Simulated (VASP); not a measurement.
# P (R-3m) in VASP: further runs, part 2 of 2

VASP 6.6.1.

### 3 Single point, r2SCAN+D4

This run uses another cell than the first one, of 16.95 Å³/atom.

Input file POSCAR:

```
P
1.0
    1.7540206029      1.0126844773      3.1809953500
   -1.7540206029      1.0126844773      3.1809953500
    0.0000000000     -2.0253689546      3.1809953500
P
2
Direct
    0.2270800000      0.2270800000      0.2270800000
    0.7729200000      0.7729200000      0.7729200000
```

Input file INCAR.step1:

```
SYSTEM = P
PREC = Accurate
ENCUT = 550
ISMEAR = -1
SIGMA = 0.05
LREAL = .False.
LASPH = .True.
NELM = 120
NBANDS = 12
GGA = PE
ALGO = Normal
EDIFF = 1E-5
LWAVE = .True.
LCHARG = .False.
GGA_COMPAT = .False.
```

Input file INCAR.step2:

```
SYSTEM = P
PREC = Accurate
ENCUT = 550
EDIFF = 1E-6
ISMEAR = -1
SIGMA = 0.05
LREAL = .False.
LASPH = .True.
NELM = 120
ALGO = Normal
ISIF = 2
LWAVE = .False.
LCHARG = .True.
METAGGA = R2SCAN
LMIXTAU = .True.
IVDW = 13
VDW_S6 = 1.0
VDW_S8 = 0.6018749
VDW_A1 = 0.51559235
VDW_A2 = 5.77342911
LELF = .True.
LVHAR = .True.
NBANDS = 12
ISTART = 1
GGA_COMPAT = .False.
```

Input file KPOINTS:

```
Automatic mesh
0
Gamma
  6 6 6
  0 0 0
```

Potentials or basis: VASP PAW PBE potentials, release 64 (P).

On the command line:

```
$ cat potpaw_PBE.64/P/POTCAR > POTCAR
$ cp INCAR.step1 INCAR
$ mpirun -np 1 vasp_std > vasp.out
$ cp INCAR.step2 INCAR
$ mpirun -np 1 vasp_std > vasp.out
```

OUTCAR:

```text
SYSTEM = P
   PREC = Accurate
   ENCUT = 550
   EDIFF = 1E-6
   ISMEAR = -1
   LREAL = .False.
   LASPH = .True.
   NELM = 120
   ISIF = 2
   METAGGA = R2SCAN
   IVDW = 13
   ISTART = 1

 ion  position               nearest neighbor table
   1  0.227  0.227  0.227-   2 2.33   2 2.33   2 2.33   2 2.87   2 2.87   2 2.87
   2  0.773  0.773  0.773-   1 2.33   1 2.33   1 2.33   1 2.87   1 2.87   1 2.87

  LATTYP: Found a trigonal (rhomboedric) cell.
 ALAT       =     3.7710541686
 COS(alpha) =     0.5673128971

  Lattice vectors:

 A1 = (   1.7540206029,   1.0126844773,   3.1809953500)
 A2 = (  -1.7540206029,   1.0126844773,   3.1809953500)
 A3 = (   0.0000000000,  -2.0253689546,   3.1809953500)

Analysis of symmetry for initial positions (statically):
=====================================================================
 Subroutine PRICEL returns:
 Original cell was already a primitive cell.

 Routine SETGRP: Setting up the symmetry group for a
 trigonal (rhombohedral) supercell.

 Subroutine GETGRP returns: Found 12 space group operations
 (whereof 12 operations were pure point group operations)
 out of a pool of 12 trial point group operations.

The static configuration has the point symmetry D_3d.

Analysis of symmetry for dynamics (positions and initial velocities):
=====================================================================
 Subroutine PRICEL returns:
 Original cell was already a primitive cell.

 Routine SETGRP: Setting up the symmetry group for a
 trigonal (rhombohedral) supercell.

 Subroutine GETGRP returns: Found 12 space group operations
 (whereof 12 operations were pure point group operations)
 out of a pool of 12 trial point group operations.

The dynamic configuration has the point symmetry D_3d.

 Subroutine INISYM returns: Found 12 space group operations
 (whereof 12 operations are pure point group operations),
 and found     1 'primitive' translations

----------------------------------------------------------------------------------------

                                     Primitive cell

  volume of cell :      33.9018

  direct lattice vectors                    reciprocal lattice vectors
     1.754020603  1.012684477  3.180995350     0.285059365  0.164579067  0.104789004
    -1.754020603  1.012684477  3.180995350    -0.285059365  0.164579067  0.104789004
     0.000000000 -2.025368955  3.180995350     0.000000000 -0.329158134  0.104789004

  length of vectors
     3.771054169  3.771054169  3.771054338     0.345435734  0.345435734  0.345435685

  position of ions in fractional coordinates (direct lattice)
     0.227080000  0.227080000  0.227080000
     0.772920000  0.772920000  0.772920000

  ion indices of the primitive-cell ions
   primitive index   ion index
                 1           1
                 2           2

----------------------------------------------------------------------------------------

 KPOINTS: Automatic mesh

Automatic generation of k-mesh.
 Grid dimensions read from file:
 generate k-points for:    6    6    6

 Generating k-lattice:

  Cartesian coordinates                     Fractional coordinates (reciprocal lattice)
     0.047509894  0.027429845  0.017464834     0.166666667  0.000000000  0.000000000
[... 42 lines left out ...]
   number of dos      NEDOS =    301   number of ions     NIONS =      2
   total plane-waves  NPLWV =  27000
   dimension x,y,z NGX =    30 NGY =   30 NGZ =   30
   dimension x,y,z NGXF=    60 NGYF=   60 NGZF=   60
   ions per type =               2
   NGX,Y,Z   is equivalent  to a cutoff of  13.23, 13.23, 13.23 a.u.
   NGXF,Y,Z  is equivalent  to a cutoff of  26.45, 26.45, 26.45 a.u.
 SYSTEM =  P
   PREC   = accura    normal or accurate (medium, high low for compatibility)
   ISTART =      1    job   : 0-new  1-cont  2-samecut
   ICHARG =      0    charge: 1-file 2-atom 10-const
   ISPIN  =      1    spin polarized calculation?
   LNONCOLLINEAR =      F non collinear calculations
   LSORBIT =      F    spin-orbit coupling
   LASPH  =      T    aspherical Exc in radial PAW
   ENCUT  =  550.0 eV  40.42 Ry    6.36 a.u.   7.21  7.21  7.21*2*pi/ulx,y,z
   NELM   =    120;   NELMIN=  2; NELMDL=  0     # of ELM steps
   EDIFF  = 0.1E-05   stopping-criterion for ELM
   LREAL  =      F    real-space projection
   EDIFFG = 0.1E-04   stopping-criterion for IOM
   NSW    =      0    number of steps for IOM
   IBRION =     -1    ionic relax: 0-MD 1-quasi-New 2-CG
   NFREE  =      0    steps in history (QN), initial steepest desc. (CG)
   ISIF   =      2    stress and relaxation
   ISYM   =      2    0-nonsym 1-usesym 2-fastsym
   POTIM  = 0.5000    time-step for ionic-motion
   TEBEG  =    0.0;   TEEND  =   0.0 temperature during run
   PSTRESS=    0.0 pullay stress
   NELECT =      10.0000    total number of electrons
   NUPDOWN=      -1.0000    fix difference up-down
   EMIN   =  10.00;   EMAX   =-10.00  energy-range for DOS
   EFERMI =   0.00;   METHOD = LEGACY
   ISMEAR =    -1;   SIGMA  =   0.05  broadening in eV -4-tet -1-fermi 0-gaus
   EFERMI_NEDOS =   21; number of points for ismear=-14 and -15
   IALGO  =     38    algorithm
   IMIX   =      4    mixing-type and parameters
     AMIX     =   0.40;   BMIX     =  1.00
     AMIX_MAG =   1.60;   BMIX_MAG =  1.00
  volume/ion in A,a.u.               =      16.95       114.39
  Fermi-wavevector in a.u.,A,eV,Ry     =   1.089767  2.059362 16.158182  1.187593
  Thomas-Fermi vector in A             =   2.225978
   LORBIT       =      0    0 simple, 1 ext, 2 COOP (PROOUT), +10 PAW based schemes
   METAGGA = R2SCAN    functional components
   LHFCALC =     F    Hartree Fock is set to
   AEXX    =    0.0000 exact exchange contribution
   IVDW    =    13    specifies the selected vdW correction
   LEPSILON=     F    determine dielectric tensor
   LRPA    =     F    only Hartree local field effects (RPA)
 non-spin polarized calculation
  energy-cutoff  :      550.00
  volume of cell :       33.90
 maximum number of plane-waves:      1017
 NGX is ok and might be reduce to    30

 number of electron      10.0000000 magnetization

 Free energy of the ion-electron system (eV)
  ---------------------------------------------------
  ext. energy  EPLUGINS =         0.00000000
  ---------------------------------------------------
  free energy    TOTEN  =       -17.77699644 eV

  energy without entropy =      -17.77524326  energy(sigma->0) =      -17.77611985

 E-fermi :   8.5807     XC(G=0): -11.0685

 val. band max:        8.4920341112   @ k =   0.5000   0.5000   0.5000
 cond. band min:       8.6182465381   @ k =   0.5000   0.0000   0.0000
 fundamental gap:      0.1262124268
 Fermi energy:         8.5806831510

 k-point     1 :       0.0000    0.0000    0.0000
  band No.  band energies     occupation
      1      -8.5573      2.00000
      2       4.3263      2.00000
      3       5.0583      2.00000
      4       5.2720      2.00000
      5       5.2720      2.00000
      6       9.8312      0.00000
      7      11.1011      0.00000
      8      11.1011      0.00000
      9      14.5123      0.00000
     10      14.5123      0.00000
     11      15.8345      0.00000
     12      15.9032      0.00000
[... 331 lines left out ...]
 k-point    24 :      -0.3333    0.5000    0.1667
  band No.  band energies     occupation
      1      -4.5934      2.00000
      2      -2.4472      2.00000
      3       0.6906      2.00000
      4       1.7377      2.00000
      5       5.5393      2.00000
      6      10.5492      0.00000
      7      11.7337      0.00000
      8      15.4282      0.00000
      9      15.6355      0.00000
     10      17.1769      0.00000
     11      20.4264      0.00000
     12      21.9300      0.00000

 [... further k-points ...]

------------------------ aborting loop because EDIFF is reached ----------------------------------------

  DFT-D4 for vdW energy calculation

  Edisp (eV):   -0.32465

  FORCE on cell =-STRESS in cart. coord.  units (eV):
  Direction    XX          YY          ZZ          XY          YZ          ZX
  --------------------------------------------------------------------------------------
  -------------------------------------------------------------------------------------
  Total      -1.13742    -1.13742    -1.03143    -0.00000     0.00000     0.00000
  in kB     -53.75347   -53.75350   -48.74479    -0.00000     0.00000     0.00000
  external pressure =      -52.08 kB  Pullay stress =        0.00 kB

 VOLUME and BASIS-vectors are now :
 -----------------------------------------------------------------------------
  energy-cutoff  :      550.00
  volume of cell :       33.90
      direct lattice vectors                 reciprocal lattice vectors
     1.754020603  1.012684477  3.180995350     0.285059365  0.164579067  0.104789004
    -1.754020603  1.012684477  3.180995350    -0.285059365  0.164579067  0.104789004
     0.000000000 -2.025368955  3.180995350     0.000000000 -0.329158134  0.104789004

 POSITION                                       TOTAL-FORCE (eV/Angst)
 -----------------------------------------------------------------------------------
      0.00000      0.00000      2.16702         0.000000      0.000000     -0.530769
      0.00000      0.00000      7.37596         0.000000      0.000000      0.530769
 -----------------------------------------------------------------------------------
    total drift:                                0.000000      0.000000     -0.000000

  FREE ENERGIE OF THE ION-ELECTRON SYSTEM (eV)
  ---------------------------------------------------
  free  energy   TOTEN  =       -18.1016501003 eV

  energy  without entropy=      -18.0998969221  energy(sigma->0) =      -18.10077351
```

Wall time 98 s (1 thread of Intel Xeon (Emerald Rapids), shared host); peak memory 0.16 GiB.

What came out:

| Item | Value |
| --- | --- |
| Free energy | -18.1017 eV |
| Pressure | -5.2 GPa |
| Largest force | 0.531 eV/Å |
| Band gap on the k mesh | zero (bands 5 and 6 overlap by 0.53 eV) |
| Dispersion energy per atom | -0.162 eV |

Forces in eV/Å, atoms in the order of the input:
```
P    0.000  0.000 -0.531
P    0.000  0.000  0.531
```

Caveat: the k points lie up to 0.36 Å⁻¹ apart, too coarse for converged energies and pressures of a metal; the PAW data sets were made with another functional, which shifts forces and pressure a little.

### 4 Single point, r2SCAN+D4

This run uses another cell than the first one, of 17.35 Å³/atom.

Input file POSCAR:

```
P
1.0
    1.7678323574      1.0206586992      3.2060435888
   -1.7678323574      1.0206586992      3.2060435888
    0.0000000000     -2.0413173983      3.2060435888
P
2
Direct
    0.2270800000      0.2270800000      0.2270800000
    0.7729200000      0.7729200000      0.7729200000
```

Input file INCAR.step1:

```
ALGO = Normal
EDIFF = 1E-5
ENCUT = 550
GGA = PE
GGA_COMPAT = F
ISMEAR = -1
LASPH = T
LCHARG = F
LREAL = F
LWAVE = T
NBANDS = 12
NELM = 120
PREC = Accurate
SIGMA = 0.05
```

Input file INCAR.step2:

```
ALGO = Normal
EDIFF = 1E-6
ENCUT = 550
GGA_COMPAT = F
ISIF = 2
ISMEAR = -1
ISTART = 1
IVDW = 13
LASPH = T
LCHARG = F
LMIXTAU = T
LREAL = F
LWAVE = F
METAGGA = R2SCAN
NBANDS = 12
NELM = 120
PREC = Accurate
SIGMA = 0.05
VDW_A1 = 0.51559235
VDW_A2 = 5.77342911
VDW_S6 = 1.0
VDW_S8 = 0.6018749
```

Input file KPOINTS:

```
k-points
0
Gamma
  6 6 6
```

On the command line:

```
$ cat potpaw_PBE.64/P/POTCAR > POTCAR
$ cp INCAR.step1 INCAR
$ mpirun -np 1 vasp_std > vasp.out
$ cp INCAR.step2 INCAR
$ mpirun -np 1 vasp_std > vasp.out
```

Wall time 59 s (1 thread of Intel Xeon (Emerald Rapids), shared host); peak memory 0.16 GiB.

It converged, with:

- Free energy: -18.0710 eV
- Pressure: -7.0 GPa
- Largest force: 0.660 eV/Å
- Band gap on the k mesh: zero (bands 5 and 6 overlap by 0.51 eV)
- Dispersion energy per atom: -0.159 eV

Forces in eV/Å, atoms in the order of the input:
```
P    0.000  0.000 -0.660
P    0.000  0.000  0.660
```

Stress tensor (GPa, compression positive):
```
-7.37  0.00  0.00
 0.00 -7.37  0.00
 0.00  0.00 -6.27
```

Levels at points of the mesh, in eV from the Fermi level:
| k point | band 1 | band 2 | band 3 | band 4 | band 5 | band 6 | band 7 | band 8 | band 9 | band 10 |
| --- | --- | --- | --- | --- | --- | --- | --- | --- | --- | --- |
| (0.00, 0.00, 0.00) | -16.88 | -4.39 | -3.42 | -3.23 | -3.23 | 1.26 | 2.52 | 2.52 | 5.97 | 5.97 |
| (0.50, 0.00, 0.00) | -13.51 | -12.29 | -4.11 | -3.64 | -0.91 | -0.35 | 0.05 | 0.43 | 8.90 | 10.06 |
| (0.50, 0.50, 0.00) | -13.33 | -10.42 | -7.11 | -5.63 | -5.55 | 0.41 | 5.74 | 7.24 | 7.93 | 9.16 |
| (0.50, 0.50, 0.50) | -15.02 | -11.18 | -3.09 | -3.09 | -0.27 | -0.27 | -0.16 | 1.94 | 9.03 | 9.58 |

Caveat: the cell stands under tension; the PAW data sets were made with another functional, which shifts forces and pressure a little.

### 5 Single point, r2SCAN+D4

This run uses another cell than the first one, of 16.55 Å³/atom.

Input file POSCAR:

```
P
1.0
    1.7399878369      1.0045826544      3.1555462970
   -1.7399878369      1.0045826544      3.1555462970
    0.0000000000     -2.0091653088      3.1555462970
P
2
Direct
    0.2270800000      0.2270800000      0.2270800000
    0.7729200000      0.7729200000      0.7729200000
```

Input file INCAR.step1:

```
SYSTEM = P
ALGO = Normal ; EDIFF = 1E-5
ENCUT = 550 ; GGA = PE
GGA_COMPAT = .False. ; ISMEAR = -1
LASPH = .True. ; LCHARG = .False.
LREAL = .False. ; LWAVE = .True.
NBANDS = 12 ; NELM = 120
PREC = Accurate ; SIGMA = 0.05
```

Input file INCAR.step2:

```
SYSTEM = P
ALGO = Normal ; EDIFF = 1E-6
ENCUT = 550 ; GGA_COMPAT = .False.
ISIF = 2 ; ISMEAR = -1
ISTART = 1 ; IVDW = 13
LASPH = .True. ; LCHARG = .True.
LELF = .True. ; LMIXTAU = .True.
LREAL = .False. ; LVHAR = .True.
LWAVE = .False. ; METAGGA = R2SCAN
NBANDS = 12 ; NELM = 120
PREC = Accurate ; SIGMA = 0.05
VDW_A1 = 0.51559235 ; VDW_A2 = 5.77342911
VDW_S6 = 1.0 ; VDW_S8 = 0.6018749
```

Input file KPOINTS:

```
k-points
0
Gamma
  6 6 6
  0 0 0
```

On the command line:

```
$ cat potpaw_PBE.64/P/POTCAR > POTCAR
$ cp INCAR.step1 INCAR
$ mpirun -np 1 vasp_std > vasp.out
$ cp INCAR.step2 INCAR
$ mpirun -np 1 vasp_std > vasp.out
```

Wall time 84 s (1 thread of Intel Xeon 8481C, shared host); peak memory 0.16 GiB.

It converged, with:

```yaml
Free_energy: -18.1228 eV
Pressure: -3.3 GPa
Largest_force: 0.386 eV/Å
Band_gap_on_the_k_mesh: zero (bands 5 and 6 overlap by 0.60 eV)
Dispersion_energy_per_atom: -0.166 eV
```

Forces on the atoms (eV/Å):
```
P    0.000  0.000 -0.386
P    0.000  0.000  0.386
```

Levels at points of the mesh, in eV from the Fermi level:
```csv
k point,band 3,band 4,band 5,band 6,band 7,band 8
"(0.00, 0.00, 0.00)",-3.63,-3.39,-3.39,1.24,2.52,2.52
"(0.50, 0.00, 0.00)",-4.33,-3.84,-1.02,-0.33,0.03,0.31
"(0.50, 0.50, 0.00)",-7.34,-5.93,-5.87,0.12,6.03,7.52
"(0.50, 0.50, 0.50)",-3.26,-3.26,-0.39,-0.39,-0.01,2.11
```

Caveat: the k points lie up to 0.36 Å⁻¹ apart, too coarse for converged energies and pressures of a metal; the PAW data sets were made with another functional, which shifts forces and pressure a little.

### 6 Summary

| cell | gap on the mesh (eV) | pressure (GPa) | largest force (eV/Å) |
| --- | --- | --- | --- |
| a = 3.647 Å, angles 55.4°, 2 atoms | none | 3.5 | 0.07 |
| a = 3.771 Å, angles 55.4°, 2 atoms | none | -5.2 | 0.53 |
| a = 3.801 Å, angles 55.4°, 2 atoms | none | -7.0 | 0.66 |
| a = 3.741 Å, angles 55.4°, 2 atoms | none | -3.3 | 0.39 |

Alike in all rows: task single point; level r2SCAN+D4; potentials or basis VASP PAW PBE potentials, release 64 (P); no spin polarisation; k mesh 6 × 6 × 6; cutoff (eV) 550; smearing fermi-dirac 0.05 eV.

Caveats: some runs use coarse meshes; the PAW data sets were made with another functional, which shifts forces and pressure a little; the cell stands under tension (at least some runs).

Total energies depend on the potentials used, so only differences within one code and one set of settings carry meaning.

The gap in the log of VASP goes by the Fermi energy; the results here count the filled bands.